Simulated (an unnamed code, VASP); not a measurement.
# One calculation of Mg2Si, two programs

```
CELL_PARAMETERS angstrom
0.00000 3.16897 3.16897
3.16897 0.00000 3.16897
3.16897 3.16897 0.00000
ATOMIC_POSITIONS crystal
Mg 0.25000 0.25000 0.25000
Mg 0.75000 0.75000 0.75000
Si 0.00000 0.00000 0.00000
```

Alike in both runs: task single point; functional PBE-based screened hybrid with a share of 0.3 of exact exchange and HFSCREEN = 0.5; k mesh 4 × 4 × 4; no spin polarisation.

|  | VASP | unnamed code |
| --- | --- | --- |
| version | VASP 6.6.1 | unnamed code |
| potentials or method | VASP PAW PBE potentials, release 64 (Mg, Si) | plane waves |
| plane-wave cutoff (eV) | 520 | 420 |
| occupations | gaussian, width 0.01 eV | fixed |
| valence electrons in the cell | 8 | 24 |

|  | VASP | unnamed code | unnamed code less VASP |
| --- | --- | --- | --- |
| gap on the k mesh at the Fermi level (eV) | 0.33 | 0.32 | -0.003 |
| pressure (GPa) | 0.1 | 0.3 | +0.21 |

VASP's potentials were made for PBE, not for PBE-based screened hybrid. VASP's potentials hold 8 valence electrons a cell and the unnamed code's 24, so a difference there can come from the potentials and not from the codes. The unnamed code's warnings: stress exchange threshold loose, stress scf threshold loose.

The k mesh is coarse, so the values compare programs but aren't converged.

Time and hardware:

- unnamed code: 3.5 s of wall time on 4 threads of an Arm Neoverse V2, started by `dft run input.yaml --threads 4 --pin off --max-ram 5529MiB --backend cpu --events-out ev --progress --plain --runs-dir out`.

Each run was timed once on a host shared with other jobs, which can slow it. A run may also have computed things that aren't shown. The unnamed code was a development build. These times show the scale of the cost.
